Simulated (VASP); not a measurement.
# LuBr (P6_3mc) in VASP: further runs

LuBr is run at these levels: PBE; tasks: single point.

All numbers are computed with VASP 6.6.1; they aren't measurements. Logs are shortened: lines on timing, memory, paths and dates and some standing lists are left out, and cuts for length are marked.

### 1 The cell of the first run

It takes space group P6_3mc (No. 186, hexagonal). The conventional cell has a = 3.607 Å, b = 3.607 Å, c = 9.872 Å, α = 90.00°, β = 90.00°, γ = 120.00°. Lu (site symmetry 3m) has 4 Br at 2.83 to 2.96 Å and 6 Lu at 3.61 Å within 3.7 Å. Br (site symmetry 3m) has 4 Lu at 2.83 to 2.96 Å and 6 Br at 3.61 Å within 3.7 Å.

### 2 Single point, PBE

The input, INCAR:

```
SYSTEM = LuBr
  PREC = Accurate
  ENCUT = 600
  EDIFF = 1E-6
  ISMEAR = -1
  SIGMA = 0.05
  LREAL = .False.
  LASPH = .True.
  NELM = 120
  ALGO = Normal
  ISIF = 2
  LWAVE = .False.
  LCHARG = .False.
  GGA = PE
  NBANDS = 40
  GGA_COMPAT = .False.
```

The input, KPOINTS:

```
Automatic mesh
0
Gamma
  5 5 2
  0 0 0
```

The input, POSCAR:

```
LuBr
1.0
    3.6068700000      0.0000000000      0.0000000000
   -1.8034400000      3.1236400000      0.0000000000
    0.0000000000      0.0000000000      9.8717500000
Lu Br
2 2
Direct
    0.3333333333      0.6666666667      0.3309900000
    0.6666666667      0.3333333333      0.8309900000
    0.3333333333      0.6666666667      0.0440100000
    0.6666666667      0.3333333333      0.5440100000
```

Potentials or basis: VASP PAW PBE potentials, release 64 (Lu, Br).

The run is started by

```sh
cat potpaw_PBE.64/Lu/POTCAR potpaw_PBE.64/Br/POTCAR > POTCAR
mpirun -np 1 vasp_std > vasp.out
```

OUTCAR:

```text
SYSTEM = LuBr
   PREC = Accurate
   ENCUT = 600
   EDIFF = 1E-6
   ISMEAR = -1
   LREAL = .False.
   LASPH = .True.
   NELM = 120
   ISIF = 2
   GGA = PE

 ion  position               nearest neighbor table
   1  0.333  0.667  0.331-   3 2.83   4 2.96   4 2.96   4 2.96
   2  0.667  0.333  0.831-   4 2.83   3 2.96   3 2.96   3 2.96
   3  0.333  0.667  0.044-   1 2.83   2 2.96   2 2.96   2 2.96
   4  0.667  0.333  0.544-   2 2.83   1 2.96   1 2.96   1 2.96

  LATTYP: Found a hexagonal cell.
 ALAT       =     3.6068700000
 C/A-ratio  =     2.7369298034

  Lattice vectors:

 A1 = (   3.6068700000,   0.0000000000,   0.0000000000)
 A2 = (  -1.8034400000,   3.1236400000,   0.0000000000)
 A3 = (   0.0000000000,   0.0000000000,   9.8717500000)

Analysis of symmetry for initial positions (statically):
=====================================================================
 Subroutine PRICEL returns:
 Original cell was already a primitive cell.

 Routine SETGRP: Setting up the symmetry group for a
 hexagonal supercell.

 Subroutine GETGRP returns: Found 12 space group operations
 (whereof  6 operations were pure point group operations)
 out of a pool of 24 trial point group operations.

The static configuration has the point symmetry C_3v.
 The point group associated with its full space group is C_6v.

Analysis of symmetry for dynamics (positions and initial velocities):
=====================================================================
 Subroutine PRICEL returns:
 Original cell was already a primitive cell.

 Routine SETGRP: Setting up the symmetry group for a
 hexagonal supercell.

 Subroutine GETGRP returns: Found 12 space group operations
 (whereof  6 operations were pure point group operations)
 out of a pool of 24 trial point group operations.

The dynamic configuration has the point symmetry C_3v.
 The point group associated with its full space group is C_6v.

 Subroutine INISYM returns: Found 12 space group operations
 (whereof  6 operations are pure point group operations),
 and found     1 'primitive' translations

----------------------------------------------------------------------------------------

                                     Primitive cell

  volume of cell :     111.2207

  direct lattice vectors                    reciprocal lattice vectors
[... 74 lines left out ...]
   ENCUT  =  600.0 eV  44.10 Ry    6.64 a.u.   7.20  7.20 19.72*2*pi/ulx,y,z
   NELM   =    120;   NELMIN=  2; NELMDL= -5     # of ELM steps
   EDIFF  = 0.1E-05   stopping-criterion for ELM
   LREAL  =      F    real-space projection
   EDIFFG = 0.1E-04   stopping-criterion for IOM
   NSW    =      0    number of steps for IOM
   IBRION =     -1    ionic relax: 0-MD 1-quasi-New 2-CG
   NFREE  =      0    steps in history (QN), initial steepest desc. (CG)
   ISIF   =      2    stress and relaxation
   ISYM   =      2    0-nonsym 1-usesym 2-fastsym
   POTIM  = 0.5000    time-step for ionic-motion
   TEBEG  =    0.0;   TEEND  =   0.0 temperature during run
   PSTRESS=    0.0 pullay stress
   NELECT =      64.0000    total number of electrons
   NUPDOWN=      -1.0000    fix difference up-down
   EMIN   =  10.00;   EMAX   =-10.00  energy-range for DOS
   EFERMI =   0.00;   METHOD = LEGACY
   ISMEAR =    -1;   SIGMA  =   0.05  broadening in eV -4-tet -1-fermi 0-gaus
   EFERMI_NEDOS =   21; number of points for ismear=-14 and -15
   IALGO  =     38    algorithm
   IMIX   =      4    mixing-type and parameters
     AMIX     =   0.40;   BMIX     =  1.00
     AMIX_MAG =   1.60;   BMIX_MAG =  1.00
  volume/ion in A,a.u.               =      27.81       187.64
  Fermi-wavevector in a.u.,A,eV,Ry     =   1.361673  2.573190 25.227302  1.854154
  Thomas-Fermi vector in A             =   2.488229
   LORBIT       =      0    0 simple, 1 ext, 2 COOP (PROOUT), +10 PAW based schemes
   GGA     = PE    functional components
   LHFCALC =     F    Hartree Fock is set to
   AEXX    =    0.0000 exact exchange contribution
   IVDW    =     0    specifies the selected vdW correction
   LEPSILON=     F    determine dielectric tensor
   LRPA    =     F    only Hartree local field effects (RPA)
 non-spin polarized calculation
  energy-cutoff  :      600.00
  volume of cell :      111.22
 maximum number of plane-waves:      3734
 NGX is ok and might be reduce to    30

 number of electron      64.0000011 magnetization

 Free energy of the ion-electron system (eV)
  ---------------------------------------------------
  ext. energy  EPLUGINS =         0.00000000
  ---------------------------------------------------
  free energy    TOTEN  =       -15.92317393 eV

  energy without entropy =      -15.92227874  energy(sigma->0) =      -15.92272634

 E-fermi :   3.7365     XC(G=0):  -9.8804

 val. band max:        3.4666875901   @ k =   0.4000   0.2000   0.0000
 cond. band min:       4.0397224236   @ k =   0.2000   0.2000   0.0000
 fundamental gap:      0.5730348335
 Fermi energy:         3.7364764635

 k-point     1 :       0.0000    0.0000    0.0000
  band No.  band energies     occupation
      1     -53.4752      2.00000
      2     -53.4752      2.00000
      3     -24.3079      2.00000
      4     -24.2869      2.00000
      5     -23.9440      2.00000
      6     -23.9439      2.00000
[... 419 lines left out ...]
     39       7.6744      0.00000
     40       7.6745      0.00000

------------------------ aborting loop because EDIFF is reached ----------------------------------------

  FORCE on cell =-STRESS in cart. coord.  units (eV):
  Direction    XX          YY          ZZ          XY          YZ          ZX
  --------------------------------------------------------------------------------------
  -------------------------------------------------------------------------------------
  Total        0.0086444      0.0086444      0.4944730     -0.0000000      0.0000000      0.0000000
  in kB        0.1245262      0.1245261      7.1230758     -0.0000002      0.0000000      0.0000000
  external PRESSURE =       2.4573760 kB  Pullay stress =       0.0000000 kB

 VOLUME and BASIS-vectors are now :
 -----------------------------------------------------------------------------
  energy-cutoff  :      600.00
  volume of cell :      111.22
      direct lattice vectors                 reciprocal lattice vectors
     3.606870000  0.000000000  0.000000000     0.277248695  0.160070106  0.000000000
    -1.803440000  3.123640000  0.000000000     0.000000000  0.320139325  0.000000000
     0.000000000  0.000000000  9.871750000     0.000000000  0.000000000  0.101299162

 POSITION                                       TOTAL-FORCE (eV/Angst)
 -----------------------------------------------------------------------------------
     -0.00000      2.08243      3.26745        -0.000000      0.000000     -0.013658
      1.80343      1.04121      8.20333         0.000000     -0.000000     -0.013658
     -0.00000      2.08243      0.43446        -0.000000      0.000000      0.013658
      1.80343      1.04121      5.37033         0.000000     -0.000000      0.013658
 -----------------------------------------------------------------------------------
    total drift:                                0.000000      0.000000     -0.001586

  FREE ENERGIE OF THE ION-ELECTRON SYSTEM (eV)
  ---------------------------------------------------
  free  energy   TOTEN  =       -15.9231739295 eV

  energy  without entropy=      -15.9222787440  energy(sigma->0) =      -15.92272634
```

stdout:

```text
POSCAR found type information on POSCAR LuBr
 POSCAR found :  2 types and       4 ions
 scaLAPACK will be used
 LDA part: xc-table for (Slater+PW92), standard interpolation
 POSCAR, INCAR and KPOINTS ok, starting setup
 FFT: planning ... GRIDC
 FFT: planning ... GRID_SOFT
 FFT: planning ... GRID
 WAVECAR not read
 entering main loop
```

Run time: 1.9 min. Hardware: 1 thread of Intel Xeon (Emerald Rapids), shared host; peak memory 0.27 GiB.

Results:

```yaml
Free_energy: -15.9232 eV
Pressure: 0.2 GPa
Largest_force: 0.014 eV/Å
Band_gap_on_the_k_mesh: 0.57 eV (least direct gap 0.64 eV)
```

Forces in eV/Å, atoms in the order of the input:
```
Lu   0.000  0.000 -0.014
Lu   0.000  0.000 -0.014
Br   0.000  0.000  0.014
Br   0.000  0.000  0.014
```

Caveat: spin-orbit coupling is left out, which moves the levels of the heavy elements. A k mesh can miss the band edges.

### 3 Single point, PBE

The input, INCAR:

```
SYSTEM = LuBr
PREC = Accurate
ENCUT = 600
EDIFF = 1E-6
ISMEAR = -1
SIGMA = 0.05
LREAL = .False.
LASPH = .True.
NELM = 120
ALGO = Normal
ISIF = 2
LWAVE = .False.
LCHARG = .True.
GGA = PE
LELF = .True.
LVHAR = .True.
NBANDS = 40
GGA_COMPAT = .False.
```

The input, KPOINTS:

```
regular mesh
0
Gamma
  3 3 1
  0 0 0
```

POSCAR is that of step 2.

Potentials or basis: VASP PAW PBE potentials, release 64 (Lu, Br).

The run is started by

```sh
cat potpaw_PBE.64/Lu/POTCAR potpaw_PBE.64/Br/POTCAR > POTCAR
mpirun -np 1 vasp_std > vasp.out
```

It took 34 s on 1 thread of Intel Xeon 8481C, shared host; peak memory 0.24 GiB.

It converged, with:

```
Free energy            : -15.5669 eV
Pressure               : 1.1 GPa
Largest force          : 0.102 eV/Å
Band gap on the k mesh : zero (bands 32 and 33 overlap by 0.20 eV)
```

Forces on the atoms (eV/Å):
```
Lu   0.000  0.000  0.102
Lu   0.000  0.000  0.102
Br   0.000  0.000 -0.102
Br   0.000  0.000 -0.102
```

Stress tensor (GPa, compression positive):
```
1.41 0.00 0.00
0.00 1.41 0.00
0.00 0.00 0.38
```

Levels at points of the mesh, in eV from the Fermi level:
| k point | band 28 | band 29 | band 30 | band 31 | band 32 | band 33 | band 34 | band 35 | band 36 | band 37 |
| --- | --- | --- | --- | --- | --- | --- | --- | --- | --- | --- |
| (0.00, 0.00, 0.00) | -3.66 | -3.49 | -3.49 | -3.41 | -1.80 | 1.64 | 1.64 | 1.78 | 1.78 | 2.23 |

Caveat: the k points lie up to 0.67 Å⁻¹ apart; spin-orbit coupling is left out, which moves the levels of the heavy elements.

### 4 Single point, PBE

The input, INCAR:

```
ALGO = Normal ; EDIFF = 1E-6
ENCUT = 600 ; GGA = PE
GGA_COMPAT = F ; ISIF = 2
ISMEAR = -1 ; LASPH = T
LCHARG = F ; LREAL = F
LWAVE = F ; NBANDS = 40
NELM = 120 ; PREC = Accurate
SIGMA = 0.05
```

The input, KPOINTS:

```
k-points
0
Gamma
  4 4 2
```

POSCAR is that of step 3.

The run is started by

```sh
cat potpaw_PBE.64/Lu/POTCAR potpaw_PBE.64/Br/POTCAR > POTCAR
mpirun -np 1 vasp_std > vasp.out
```

It took 74 s on 1 thread of Intel Xeon 8481C, shared host; peak memory 0.26 GiB.

It converged, with:

- Free energy: -15.7753 eV
- Pressure: 0.7 GPa
- Largest force: 0.147 eV/Å
- Band gap on the k mesh: 0.29 eV

Forces on the atoms (eV/Å):
```
Lu   0.000  0.000  0.147
Lu   0.000  0.000  0.147
Br   0.000  0.000 -0.147
Br   0.000  0.000 -0.147
```

Stress tensor (GPa, compression positive):
```
0.69 0.00 0.00
0.00 0.69 0.00
0.00 0.00 0.79
```

Levels at points of the mesh, in eV from the valence-band top:
| k point | band 30 | band 31 | band 32 | band 33 | band 34 | band 35 |
| --- | --- | --- | --- | --- | --- | --- |
| (0.00, 0.00, 0.00) | -3.37 | -3.25 | -1.65 | 1.78 | 1.78 | 1.92 |
| (0.50, 0.00, 0.00) | -4.04 | -1.10 | -1.08 | 0.38 | 0.66 | 1.75 |
| (0.00, 0.00, 0.50) | -3.46 | -2.33 | -2.33 | 1.86 | 1.86 | 1.86 |
| (0.50, 0.00, 0.50) | -4.17 | -1.04 | -1.04 | 0.53 | 0.53 | 2.18 |

Caveat: the k points lie up to 0.50 Å⁻¹ apart; spin-orbit coupling is left out, which moves the levels of the heavy elements.

### 5 Single point, PBE

The input, INCAR:

```
PREC     = Accurate       # precision mode
ENCUT    = 600            # plane-wave cutoff, eV
EDIFF    = 1E-6           # SCF threshold, eV
ISMEAR   = -1             # smearing method
SIGMA    = 0.05           # smearing width, eV
LREAL    = F              # projectors in reciprocal space
LASPH    = T              # aspherical terms in the spheres
NELM     = 120            # most SCF steps
ALGO     = Normal         # electronic algorithm
ISIF     = 2              # what is computed and relaxed
LWAVE    = F              # write WAVECAR
LCHARG   = T              # write CHGCAR
GGA      = PE             # functional
LELF     = T              # ELF
LVHAR    = T            
NBANDS   = 40             # bands
GGA_COMPAT= F
```

The input, KPOINTS:

```
Automatic mesh
0
Gamma
  6 6 2
```

POSCAR is that of step 4.

The run is started by

```sh
cat potpaw_PBE.64/Lu/POTCAR potpaw_PBE.64/Br/POTCAR > POTCAR
mpirun -np 1 vasp_std > vasp.out
```

Wall time 68 s (1 thread of Intel Xeon 8481C, shared host); peak memory 0.29 GiB.

The run converged. Its results:

| Quantity | Value |
| --- | --- |
| Free energy | -15.8967 eV |
| Pressure | 0.2 GPa |
| Largest force | 0.008 eV/Å |
| Band gap on the k mesh | zero (bands 32 and 33 overlap by 0.19 eV) |

Forces on the atoms (eV/Å):
```
Lu   0.000  0.000 -0.008
Lu   0.000  0.000 -0.008
Br   0.000  0.000  0.008
Br   0.000  0.000  0.008
```

Stress tensor (GPa, compression positive):
```
-0.04  0.00  0.00
 0.00 -0.04  0.00
 0.00  0.00  0.54
```

Levels at points of the mesh, in eV from the Fermi level:
```tsv
k point	band 30	band 31	band 32	band 33	band 34	band 35
(0.00, 0.00, 0.00)	-3.53	-3.41	-1.80	1.66	1.66	1.79
(0.50, 0.00, 0.00)	-4.19	-1.24	-1.22	0.21	0.48	1.61
(0.00, 0.00, 0.50)	-3.61	-2.49	-2.49	1.73	1.73	1.73
(0.50, 0.00, 0.50)	-4.33	-1.19	-1.19	0.36	0.36	2.03
```

Caveat: spin-orbit coupling is left out, which moves the levels of the heavy elements.

### 6 Single point, PBE

The input, INCAR:

```
  PREC = Accurate
  ENCUT = 600
  EDIFF = 1E-6
  ISMEAR = -1
  SIGMA = 0.05
  LREAL = False
  LASPH = True
  NELM = 120
  ALGO = Normal
  ISIF = 2
  LWAVE = False
  LCHARG = True
  GGA = PE
  LELF = True
  LVHAR = True
  NBANDS = 40
  GGA_COMPAT = False
```

The input, KPOINTS:

```
Automatic mesh
0
Gamma
  3 3 1
```

POSCAR is that of step 5.

Potentials or basis: VASP PAW PBE potentials, release 64 (Lu, Br).

The run is started by

```sh
cat potpaw_PBE.64/Lu/POTCAR potpaw_PBE.64/Br/POTCAR > POTCAR
mpirun -np 1 vasp_std > vasp.out
```

Run time: 26 s. Hardware: 1 thread of Intel Xeon 8481C, shared host; peak memory 0.24 GiB.

The run converged. Its results:

- Free energy: -15.5669 eV
- Pressure: 1.1 GPa
- Largest force: 0.102 eV/Å
- Band gap on the k mesh: zero (bands 32 and 33 overlap by 0.20 eV)

Forces in eV/Å, atoms in the order of the input:
```
Lu   0.000  0.000  0.102
Lu   0.000  0.000  0.102
Br   0.000  0.000 -0.102
Br   0.000  0.000 -0.102
```

Stress tensor (GPa, compression positive):
```
1.41 0.00 0.00
0.00 1.41 0.00
0.00 0.00 0.38
```

Levels at points of the mesh, in eV from the Fermi level:
```tsv
k point	band 29	band 30	band 31	band 32	band 33	band 34	band 35	band 36
(0.00, 0.00, 0.00)	-3.49	-3.49	-3.41	-1.80	1.64	1.64	1.78	1.78
```

Caveat: the k points lie up to 0.67 Å⁻¹ apart; spin-orbit coupling is left out, which moves the levels of the heavy elements.

### 7 The runs side by side

```tsv
k mesh	gap on the mesh (eV)	pressure (GPa)	largest force (eV/Å)
5 × 5 × 2	0.57	0.2	0.01
3 × 3 × 1	none	1.1	0.10
4 × 4 × 2	0.29	0.7	0.15
6 × 6 × 2	none	0.2	0.01
```

Alike in all rows: task single point; level PBE; potentials or basis VASP PAW PBE potentials, release 64 (Lu, Br); no spin polarisation; cell as given; cutoff (eV) 600; smearing fermi-dirac 0.05 eV.

Caveats: some runs use coarse meshes; spin-orbit coupling is left out, which moves the levels of the heavy elements.

Total energies depend on the potentials used, so only differences within one code and one set of settings carry meaning.

The gap in the log of VASP goes by the Fermi energy; the results here count the filled bands.